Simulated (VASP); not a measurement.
# TaN (Cm) in VASP: notebook

TaN is run at these levels: LDA; tasks: single point.

Program: VASP 6.6.1. These are calculated values, not measurements. Logs are shortened: lines on timing, memory, paths and dates and some standing lists are left out, and cuts for length are marked.

## 1. The cell of the first run

Symmetry: Cm, No. 8, monoclinic system. Conventional cell: a = 4.349 Å, b = 4.349 Å, c = 3.075 Å, α = 90.00°, β = 135.00°, γ = 90.00°. Within 2.6 Å of Ta (site symmetry m) lie 6 N at 1.97 to 2.39 Å. Within 2.6 Å of N (site symmetry m) lie 6 Ta at 1.97 to 2.39 Å.

## 2. Single point, LDA (atoms displaced along several vibrational modes)

File INCAR:

```
ALGO = Normal ; EDIFF = 1E-6
ENCUT = 520 ; ISIF = 2
ISMEAR = 0 ; LASPH = True
LCHARG = False ; LREAL = False
LWAVE = False ; NBANDS = 15
NELM = 100 ; PREC = Accurate
SIGMA = 0.15
```

File KPOINTS:

```
k-points
0
Gamma
  18 18 18
```

File POSCAR:

```
TaN
1.0
    0.0000000000      2.1742693740      2.1742693740
    2.1742693740      0.0000000000      2.1742693740
    2.1742693740      2.1742693740      0.0000000000
Ta N
1 1
Direct
    0.4991277432      0.5061057976      0.5008722568
    0.0112681530     -0.0788770711     -0.0112681530
```

Potentials or basis: VASP PAW LDA potentials, release 64 (Ta_pv, N).

Run with:

```bash
cat potpaw_LDA.64/Ta_pv/POTCAR potpaw_LDA.64/N/POTCAR > POTCAR
mpirun -np 1 vasp_std > vasp.out
```

OUTCAR:

```text
EDIFF = 1E-6
   ENCUT = 520
   ISIF = 2
   ISMEAR = 0
   LASPH = True
   LREAL = False
   NELM = 100
   PREC = Accurate

 ion  position               nearest neighbor table
   1  0.499  0.506  0.501-   2 1.97   2 2.03   2 2.19   2 2.19   2 2.34   2 2.39
   2  0.011  0.921  0.989-   1 1.97   1 2.03   1 2.19   1 2.19   1 2.34   1 2.39

  LATTYP: Found a face centered cubic cell.
 ALAT       =     4.3485387480

  Lattice vectors:

 A1 = (   0.0000000000,   2.1742693740,   2.1742693740)
 A2 = (   2.1742693740,   0.0000000000,   2.1742693740)
 A3 = (   2.1742693740,   2.1742693740,   0.0000000000)

Analysis of symmetry for initial positions (statically):
=====================================================================
 Subroutine PRICEL returns:
 Original cell was already a primitive cell.

 Routine SETGRP: Setting up the symmetry group for a
 face centered cubic supercell.

 Subroutine GETGRP returns: Found  2 space group operations
 (whereof  2 operations were pure point group operations)
 out of a pool of 48 trial point group operations.

The static configuration has the point symmetry C_1h.

Analysis of symmetry for dynamics (positions and initial velocities):
=====================================================================
 Subroutine PRICEL returns:
 Original cell was already a primitive cell.

 Routine SETGRP: Setting up the symmetry group for a
 face centered cubic supercell.

 Subroutine GETGRP returns: Found  2 space group operations
 (whereof  2 operations were pure point group operations)
 out of a pool of 48 trial point group operations.

The dynamic configuration has the point symmetry C_1h.

 Subroutine INISYM returns: Found  2 space group operations
 (whereof  2 operations are pure point group operations),
 and found     1 'primitive' translations

----------------------------------------------------------------------------------------

                                     Primitive cell

  volume of cell :      20.5575

  direct lattice vectors                    reciprocal lattice vectors
     0.000000000  2.174269374  2.174269374    -0.229962306  0.229962306  0.229962306
     2.174269374  0.000000000  2.174269374     0.229962306 -0.229962306  0.229962306
     2.174269374  2.174269374  0.000000000     0.229962306  0.229962306 -0.229962306

  length of vectors
     3.074881237  3.074881237  3.074881237     0.398306399  0.398306399  0.398306399

  position of ions in fractional coordinates (direct lattice)
     0.499127743  0.506105798  0.500872257
     0.011268153  0.921122929  0.988731847

  ion indices of the primitive-cell ions
   primitive index   ion index
                 1           1
                 2           2

----------------------------------------------------------------------------------------

 KPOINTS: k-points

Automatic generation of k-mesh.
 Grid dimensions read from file:
 generate k-points for:   18   18   18

 Generating k-lattice:

  Cartesian coordinates                     Fractional coordinates (reciprocal lattice)
    -0.012775684  0.012775684  0.012775684     0.055555556  0.000000000  0.000000000
     0.012775684 -0.012775684  0.012775684     0.000000000  0.055555556  0.000000000
     0.012775684  0.012775684 -0.012775684     0.000000000  0.000000000  0.055555556

  Length of vectors
     0.022128133  0.022128133  0.022128133

  Shift w.r.t. Gamma in fractional coordinates (k-lattice)
     0.000000000  0.000000000  0.000000000

 Subroutine IBZKPT returns following result:
 ===========================================

 Found   1550 irreducible k-points:

 Following reciprocal coordinates:
            Coordinates               Weight
  0.000000  0.000000  0.000000      1.000000
  0.055556  0.000000  0.000000      4.000000
  0.000000  0.055556  0.000000      4.000000
  0.111111  0.000000  0.000000      4.000000
  0.000000  0.111111  0.000000      4.000000
  0.166667  0.000000  0.000000      4.000000
[... 16 lines left out ...]
  0.111111  0.055556  0.000000      4.000000
  0.000000  0.111111  0.055556      4.000000
 [... further k-points ...]
   k-points           NKPTS =   1550   k-points in BZ     NKDIM =   1550   number of bands    NBANDS=     15
   number of dos      NEDOS =    301   number of ions     NIONS =      2
   total plane-waves  NPLWV =  13824
   dimension x,y,z NGX =    24 NGY =   24 NGZ =   24
   dimension x,y,z NGXF=    48 NGYF=   48 NGZF=   48
   ions per type =               1   1
   NGX,Y,Z   is equivalent  to a cutoff of  12.98, 12.98, 12.98 a.u.
   NGXF,Y,Z  is equivalent  to a cutoff of  25.95, 25.95, 25.95 a.u.
 SYSTEM =  unknown system
   PREC   = accura    normal or accurate (medium, high low for compatibility)
   ISTART =      0    job   : 0-new  1-cont  2-samecut
   ICHARG =      2    charge: 1-file 2-atom 10-const
   ISPIN  =      1    spin polarized calculation?
   LNONCOLLINEAR =      F non collinear calculations
   LSORBIT =      F    spin-orbit coupling
   LASPH  =      T    aspherical Exc in radial PAW
   ENCUT  =  520.0 eV  38.22 Ry    6.18 a.u.   5.72  5.72  5.72*2*pi/ulx,y,z
   NELM   =    100;   NELMIN=  2; NELMDL= -5     # of ELM steps
   EDIFF  = 0.1E-05   stopping-criterion for ELM
   LREAL  =      F    real-space projection
   EDIFFG = 0.1E-04   stopping-criterion for IOM
   NSW    =      0    number of steps for IOM
   IBRION =     -1    ionic relax: 0-MD 1-quasi-New 2-CG
   NFREE  =      0    steps in history (QN), initial steepest desc. (CG)
   ISIF   =      2    stress and relaxation
   ISYM   =      2    0-nonsym 1-usesym 2-fastsym
   POTIM  = 0.5000    time-step for ionic-motion
   TEBEG  =    0.0;   TEEND  =   0.0 temperature during run
   PSTRESS=    0.0 pullay stress
   NELECT =      16.0000    total number of electrons
   NUPDOWN=      -1.0000    fix difference up-down
   EMIN   =  10.00;   EMAX   =-10.00  energy-range for DOS
   EFERMI =   0.00;   METHOD = LEGACY
   ISMEAR =     0;   SIGMA  =   0.15  broadening in eV -4-tet -1-fermi 0-gaus
   EFERMI_NEDOS =   21; number of points for ismear=-14 and -15
   IALGO  =     38    algorithm
   IMIX   =      4    mixing-type and parameters
     AMIX     =   0.40;   BMIX     =  1.00
     AMIX_MAG =   1.60;   BMIX_MAG =  1.00
  volume/ion in A,a.u.               =      10.28        69.36
  Fermi-wavevector in a.u.,A,eV,Ry     =   1.505884  2.845708 30.853744  2.267686
  Thomas-Fermi vector in A             =   2.616674
   LORBIT       =      0    0 simple, 1 ext, 2 COOP (PROOUT), +10 PAW based schemes
   GGA     = CA    functional components
   LHFCALC =     F    Hartree Fock is set to
   AEXX    =    0.0000 exact exchange contribution
   IVDW    =     0    specifies the selected vdW correction
   LEPSILON=     F    determine dielectric tensor
   LRPA    =     F    only Hartree local field effects (RPA)
 non-spin polarized calculation
 Gauss-broadening in eV      SIGMA  =   0.15
  energy-cutoff  :      520.00
  volume of cell :       20.56
 maximum number of plane-waves:       568
   NGX = 11   NGY = 11   NGZ = 11

 number of electron      16.0000000 magnetization

 Free energy of the ion-electron system (eV)
  ---------------------------------------------------
  ext. energy  EPLUGINS =         0.00000000
  ---------------------------------------------------
  free energy    TOTEN  =       -23.79370729 eV

  energy without entropy =      -23.78467605  energy(sigma->0) =      -23.78919167

 E-fermi :   9.6149     XC(G=0): -13.8161

 val. band max:        9.6133952394   @ k =  -0.2778   0.5000  -0.3333
 cond. band min:       9.6153060544   @ k =   0.1111   0.0000  -0.3333
 fundamental gap:      0.0019108150
 Fermi energy:         9.6148566007

 k-point     1 :       0.0000    0.0000    0.0000
  band No.  band energies     occupation
      1     -25.6690      2.00000
      2     -25.6278      2.00000
      3     -25.5927      2.00000
      4      -9.0964      2.00000
      5       4.4871      2.00000
      6       4.7077      2.00000
      7       4.8725      2.00000
      8       7.5617      2.00000
      9       8.7108      2.00000
     10       9.0620      2.00000
     11      10.5690      0.00000
     12      11.3003      0.00000
     13      11.6386      0.00000
     14      19.0790      0.00000
     15      21.4044      0.00000

 k-point     2 :       0.0556    0.0000    0.0000
  band No.  band energies     occupation
      1     -25.6929      2.00000
      2     -25.6347      2.00000
      3     -25.6022      2.00000
      4      -9.0131      2.00000
      5       4.0869      2.00000
      6       4.6509      2.00000
      7       5.0115      2.00000
      8       7.5570      2.00000
      9       8.5341      2.00000
     10       8.9396      2.00000
     11      10.8843      0.00000
     12      11.6585      0.00000
     13      11.9213      0.00000
     14      19.3213      0.00000
     15      21.4044      0.00000

 k-point     3 :       0.0000    0.0556    0.0000
  band No.  band energies     occupation
      1     -25.6823      2.00000
      2     -25.6445      2.00000
      3     -25.6015      2.00000
      4      -9.0166      2.00000
      5       4.1717      2.00000
      6       4.6809      2.00000
      7       4.7754      2.00000
      8       7.6484      2.00000
      9       8.6935      2.00000
     10       8.8914      2.00000
     11      10.9208      0.00000
     12      11.5386      0.00000
     13      11.9254      0.00000
     14      19.3304      0.00000
     15      21.4044      0.00000
[... 343 lines left out ...]
 k-point    23 :       0.1111    0.0556    0.0000
  band No.  band energies     occupation
      1     -25.7541      2.00000
      2     -25.6630      2.00000
      3     -25.6156      2.00000
      4      -8.8019      2.00000
      5       3.4881      2.00000
      6       4.3961      2.00000
      7       5.0231      2.00000
      8       7.4632      2.00000
      9       8.3208      2.00000
     10       9.2531      1.99935
     11      11.0809      0.00000
     12      12.0290      0.00000
     13      13.0788      0.00000
     14      19.9390      0.00000
     15      21.4042      0.00000

 k-point    24 :       0.0000    0.1111    0.0556
  band No.  band energies     occupation
      1     -25.7539      2.00000
      2     -25.6574      2.00000
      3     -25.6178      2.00000
      4      -8.8078      2.00000
      5       3.6206      2.00000
      6       4.3722      2.00000
      7       4.5865      2.00000
      8       7.5455      2.00000
      9       8.9203      2.00000
     10       9.1882      1.99994
     11      11.0237      0.00000
     12      11.7604      0.00000
     13      13.1376      0.00000
     14      19.9625      0.00000
     15      21.4042      0.00000

 [... further k-points ...]
[... 5 lines left out ...]
  --------------------------------------------------------------------------------------
  -------------------------------------------------------------------------------------
  Total        3.4756970      0.2535021      2.0288162      0.0000000      0.0000000     -0.7155023
  in kB      270.8834385     19.7570482    158.1187033      0.0000000      0.0000000    -55.7637029
  external PRESSURE =     149.5863966 kB  Pullay stress =       0.0000000 kB

 VOLUME and BASIS-vectors are now :
 -----------------------------------------------------------------------------
  energy-cutoff  :      520.00
  volume of cell :       20.56
      direct lattice vectors                 reciprocal lattice vectors
     0.000000000  2.174269374  2.174269374    -0.229962306  0.229962306  0.229962306
     2.174269374  0.000000000  2.174269374     0.229962306 -0.229962306  0.229962306
     2.174269374  2.174269374  0.000000000     0.229962306  0.229962306 -0.229962306

 POSITION                                       TOTAL-FORCE (eV/Angst)
 -----------------------------------------------------------------------------------
      2.18944      2.17427      2.18565        -2.502078      0.000000     -1.686848
      4.15254      2.17427      2.02727         2.502078      0.000000      1.686848
 -----------------------------------------------------------------------------------
    total drift:                               -0.000014     -0.000000     -0.000020

  FREE ENERGIE OF THE ION-ELECTRON SYSTEM (eV)
  ---------------------------------------------------
  free  energy   TOTEN  =       -23.7937072891 eV

  energy  without entropy=      -23.7846760542  energy(sigma->0) =      -23.78919167
```

Run time: 3.5 min. Hardware: 1 thread of Intel Xeon Platinum 8259CL at 2.50GHz (Skylake/Cascade Lake), shared host; peak memory 0.55 GiB.

What came out:

```
Free energy            : -23.7937 eV
Pressure               : 15.0 GPa
Largest force          : 3.018 eV/Å
Band gap on the k mesh : zero (bands 8 and 9 overlap by 3.16 eV)
```

Forces on the atoms (eV/Å):
```
Ta  -2.502  0.000 -1.687
N    2.502  0.000  1.687
```

Stress tensor (GPa, compression positive):
```
27.09  0.00 -5.58
 0.00  1.98  0.00
-5.58  0.00 15.81
```

Caveat: the cell differs from its parent crystal (atoms displaced along several vibrational modes); the stress differs along the axes, from 2 to 27 GPa; spin-orbit coupling is left out, which moves the levels of the heavy elements; forces of over 1 eV/Å act on the atoms, so gaps and moduli don't describe the material at rest.

## 3. Single point, LDA (atoms displaced along several vibrational modes)

File INCAR:

```
SYSTEM = TaN
  PREC = Accurate
  ENCUT = 520
  EDIFF = 1E-7
  ISMEAR = 0
  SIGMA = 0.15
  LREAL = .FALSE.
  LASPH = .TRUE.
  NELM = 100
  ALGO = Normal
  ISIF = 2
  LWAVE = .FALSE.
  LCHARG = .FALSE.
  GGA = CA
  NBANDS = 15
```

File KPOINTS:

```
Automatic mesh
0
G
  18 18 18
  0 0 0
```

File POSCAR:

```
TaN
1.0
    0.0000000000      2.1742693740      2.1742693740
    2.1742693740      0.0000000000      2.1742693740
    2.1742693740      2.1742693740      0.0000000000
Ta N
1 1
Direct
    0.4991277432      0.5043612840      0.5008722568
    0.0112681530     -0.0563407651     -0.0112681530
```

Potentials or basis: VASP PAW LDA potentials, release 64 (Ta_pv, N).

Run with:

```bash
cat potpaw_LDA.64/Ta_pv/POTCAR potpaw_LDA.64/N/POTCAR > POTCAR
mpirun -np 1 vasp_std > vasp.out
```

Run time: 3.8 min. Hardware: 1 thread of Intel Xeon Platinum 8259CL at 2.50GHz (Skylake/Cascade Lake), shared host; peak memory 0.55 GiB.

Results (log left out):

| Property | Result |
| --- | --- |
| Free energy | -23.9771 eV |
| Pressure | 8.8 GPa |
| Largest force | 2.016 eV/Å |
| Band gap on the k mesh | zero (bands 8 and 9 overlap by 3.52 eV) |

Forces on the atoms (eV/Å):
```
Ta  -1.709  0.000 -1.070
N    1.709  0.000  1.070
```

Stress tensor (GPa, compression positive):
```
16.11  0.00 -2.53
 0.00  1.89  0.00
-2.53  0.00  8.30
```

Levels at points of the mesh, in eV from the Fermi level:
| k point | band 6 | band 7 | band 8 | band 9 | band 10 | band 11 |
| --- | --- | --- | --- | --- | --- | --- |
| (0.00, 0.00, 0.00) | -4.56 | -4.40 | -2.13 | -1.32 | -1.19 | 0.45 |
| (0.50, 0.00, 0.00) | -7.66 | -7.49 | 1.83 | 1.89 | 2.28 | 3.73 |
| (0.00, 0.50, 0.00) | -7.79 | -7.70 | 1.91 | 2.03 | 2.38 | 4.18 |
| (0.50, 0.50, 0.00) | -6.46 | -4.67 | -3.61 | 2.51 | 3.82 | 3.84 |
| (0.00, 0.50, 0.50) | -6.08 | -4.62 | -4.04 | 2.41 | 3.81 | 3.83 |
| (0.50, 0.00, 0.50) | -6.54 | -4.76 | -3.29 | 2.59 | 3.83 | 3.85 |

Caveat: the cell differs from its parent crystal (atoms displaced along several vibrational modes); the stress differs along the axes, from 2 to 16 GPa; spin-orbit coupling is left out, which moves the levels of the heavy elements; forces of over 1 eV/Å act on the atoms, so gaps and moduli don't describe the material at rest.
